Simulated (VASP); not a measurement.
Si2W, 3 atoms in the cell. The structure is tetragonal, space group I4/mmm (No. 139). Conventional cell: a = 3.214 Å, b = 3.214 Å, c = 7.830 Å, α = 90.00°, β = 90.00°, γ = 90.00°. W (site symmetry 4/mmm) has 10 Si at 2.62 Å and 4 W at 3.21 Å within 3.4 Å. Within 3.4 Å of Si (site symmetry 4mm) lie 9 Si at 2.59 to 3.21 Å and 5 W at 2.62 Å. 

* Program: VASP 6.6.1
* Task: single point
* Functional: PBEsol
* Potentials or basis: VASP PAW PBE potentials, release 64 (W_sv, Si)
* Cutoff: 520 eV
* k mesh: 12 × 12 × 12
* Occupations: fermi-dirac, width 0.05 eV
* Spin: no spin polarisation
* Hubbard terms: W d U = 2.0 eV
* Dipole correction: no
* Further INCAR settings: ALGO = Normal; EDIFF = 1e-06; NBANDS = 18

Potentials or basis: VASP PAW PBE potentials, release 64 (W_sv, Si).

Command:

```bash
$ cat potpaw_PBE.64/W_sv/POTCAR potpaw_PBE.64/Si/POTCAR > POTCAR
$ mpirun -np 1 vasp_std > vasp.out
```

Hardware: 1 thread of Intel(R) Xeon(R) 6975P-C (Granite Rapids), on a shared host.

**Question.** How long does it take, and how much memory?

**Answer.** Wall time 52 s on 1 thread of Intel(R) Xeon(R) 6975P-C (Granite Rapids) (shared host), peak memory 0.28 GiB. Counts: scf iterations 12, k points 163.
